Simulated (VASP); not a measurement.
Write the native input for VASP 6.6.1 that does the following.

* Task: single point
* Functional: PBE
* Potentials or basis: VASP PAW PBE potentials, release 64 (W_sv, C_h)
* Cutoff: 1300 eV
* k mesh: 8 × 8 × 7
* Occupations: fermi-dirac, width 0.1 eV
* Spin: no spin polarisation
* Dipole correction: no
* Further INCAR settings: ALGO = Normal; EDIFF = 1e-06; NBANDS = 16

The structure of WC lies in POSCAR:

```
WC
1.0
    2.8130359178      0.0002795326      0.0397934556
   -1.4062783596      2.5857360187     -0.0574139898
    0.0388350583     -0.0422792987      2.9494278372
W C
1 1
Direct
    0.0075700000      0.0135300000      0.0003800000
    0.6785300000      0.3358700000      0.4501900000
```

The input as run:

INCAR

```
ALGO = Normal ; EDIFF = 1E-6
ENCUT = 1300 ; GGA = PE
GGA_COMPAT = False ; ISIF = 2
ISMEAR = -1 ; LASPH = True
LCHARG = True ; LELF = True
LREAL = False ; LVHAR = True
LWAVE = False ; NBANDS = 16
NELM = 120 ; PREC = Accurate
SIGMA = 0.1
```

KPOINTS

```
k-points
0
Gamma
  8 8 7
```

Potentials or basis: VASP PAW PBE potentials, release 64 (W_sv, C_h).

The run is started by

```sh
$ cat potpaw_PBE.64/W_sv/POTCAR potpaw_PBE.64/C_h/POTCAR > POTCAR
$ mpirun -np 1 vasp_std > vasp.out
```

It gave:

```yaml
Pressure: -0.4 GPa
Largest_force: 2.140 eV/Å
Band_gap_on_the_k_mesh: zero (bands 9 and 10 overlap by 0.50 eV)
```

Caveat: the stress differs along the axes, from -18 to 26 GPa; spin-orbit coupling is left out, which moves the levels of the heavy elements; forces of over 1 eV/Å act on the atoms, so gaps and moduli don't describe the material at rest.

Wall time 2.7 min on 1 thread of Intel(R) Xeon(R) Platinum 8375C CPU @ 2.90GHz (Ice Lake), with other jobs on the host, peak memory 0.44 GiB.
